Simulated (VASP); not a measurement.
A run of VASP 6.6.1:

The input POSCAR:

```
AlGa3N4
1.0
    5.0511976443      0.0000000000      0.0000000000
    0.0000000000      3.8794912601      0.0000000000
    0.0000000000      0.0000000000      4.4653444522
Al Ga N
1 3 4
Direct
    0.0000000000      0.0000000000      0.0000000000
    0.5000000000      0.5000000000      0.0000000000
    0.5000000000      0.0000000000      0.5000000000
    0.0000000000      0.5000000000      0.5000000000
    0.7553510553      0.7553510553      0.2446489447
    0.7553510553      0.2446489447      0.7553510553
    0.2446489447      0.7553510553      0.7553510553
    0.2446489447      0.2446489447      0.2446489447
```

File INCAR.step1:

```
SYSTEM = AlGa3N4
ALGO = Normal
EDIFF = 1E-4
ENCUT = 520
GGA = PE
ISMEAR = 0
LASPH = .True.
LCHARG = .False.
LREAL = .False.
LWAVE = .True.
NBANDS = 41
NELM = 80
PREC = Accurate
SIGMA = 0.05
```

Contents of INCAR.step2:

```
SYSTEM = AlGa3N4
ALGO = Normal
EDIFF = 1E-6
ENCUT = 520
ISIF = 2
ISMEAR = 0
ISTART = 1
LASPH = .True.
LCHARG = .False.
LMIXTAU = .True.
LREAL = .False.
LWAVE = .False.
METAGGA = R2SCAN
NBANDS = 41
NELM = 80
PREC = Accurate
SIGMA = 0.05
```

The input KPOINTS:

```
k-points
0
Gamma
  6 6 6
  0 0 0
```

Potentials or basis: VASP PAW PBE potentials, release 64 (Al, Ga_d, N).

The run is started by

```sh
$ cat potpaw_PBE.64/Al/POTCAR potpaw_PBE.64/Ga_d/POTCAR potpaw_PBE.64/N/POTCAR > POTCAR
$ cp INCAR.step1 INCAR
$ mpirun -np 1 vasp_std > vasp.out
$ cp INCAR.step2 INCAR
$ mpirun -np 1 vasp_std > vasp.out
```

Hardware: 1 thread of Intel(R) Xeon(R) 6975P-C (Granite Rapids), on a shared host.

How long does it take, and how much memory?

Run time: 7.5 min on 1 thread of Intel(R) Xeon(R) 6975P-C (Granite Rapids), on a shared host, peak memory 0.32 GiB. Counts: k points 64.
